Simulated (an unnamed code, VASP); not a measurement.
# Two plane-wave programs on Al2SbP

INCAR

```
SYSTEM = Al2SbP
ALGO = Normal
EDIFF = 1E-6
ENCUT = 520
GGA = PE
ISIF = 2
ISMEAR = 0
LASPH = .TRUE.
LCHARG = .TRUE.
LELF = .TRUE.
LREAL = .FALSE.
LVHAR = .TRUE.
LWAVE = .FALSE.
NBANDS = 16
NELM = 60
PREC = Accurate
SIGMA = 0.01
```

KPOINTS

```
k-points
0
G
  6 6 4
  0 0 0
```

POSCAR

```
Al2SbP
1.0
    4.1397425767      0.0000000000      0.0000000000
    0.0000000000      4.1397425767      0.0000000000
    0.0000000000      0.0000000000      5.8690864036
P Al Sb
1 2 1
Direct
    0.0000000000      0.0000000000      0.0000000000
    0.0000000000      0.5000000000      0.7780084207
    0.5000000000      0.0000000000      0.2219915793
    0.5000000000      0.5000000000      0.5000000000
```

Input for the unnamed code:

```yaml
crystal:
  lattice:
    - [4.1397425767, 0.0, 0.0]
    - [0.0, 4.1397425767, 0.0]
    - [0.0, 0.0, 5.8690864036]
  atoms:
    - { symbol: P, position: [0.0, 0.0, 0.0] }
    - { symbol: Al, position: [0.0, 0.5, 0.7780084207] }
    - { symbol: Sb, position: [0.5, 0.5, 0.5] }
    - { symbol: Al, position: [0.5, 0.0, 0.2219915793] }
kpoints:
  mp_grid: { grid: [6, 6, 4] }
hamiltonian:
  xc: pbe
scf:
  occupations: { method: fixed }
  n_extra_bands: 5
output:
  forces: true
  stress: true
  eigenvalues: true
```

Alike in both runs: task single point; functional PBE; k mesh 6 × 6 × 4; no spin polarisation.

```csv
,VASP,unnamed code
version,VASP 6.6.1,unnamed code
potentials or method,"VASP PAW PBE potentials, release 64 (P, Al, Sb)","plane waves, PAW"
plane-wave cutoff (eV),520,420
occupations,"gaussian, width 0.01 eV",fixed
valence electrons in the cell,16,26
```

VASP gave:

| Quantity | Value |
| --- | --- |
| gap on the k mesh at the Fermi level (eV) | 0.63 |
| pressure (GPa) | 0.1 |
| rms of the force components (eV/Å) | 0.017 |

What did the unnamed code give for the same quantities?

gap on the k mesh at the Fermi level (eV): 0.64; pressure (GPa): 0.0; rms of the force components (eV/Å): 0.002.

VASP's potentials hold 16 valence electrons a cell and the unnamed code's 26, so a difference there can come from the potentials and not from the codes.

Spin-orbit coupling is off throughout.

How long it took:

- unnamed code: 2.5 s of wall time on 2 threads of an Arm Neoverse V2, started by `dft run input.yaml --threads 2 --pin off --max-ram 2764MiB --backend cpu --events-out ev --progress --plain --runs-dir out`.

Each time is that of a single run on a shared host, so it is rough. A run may also have computed things that aren't shown. The unnamed code was a development build. These times show the scale of the cost.
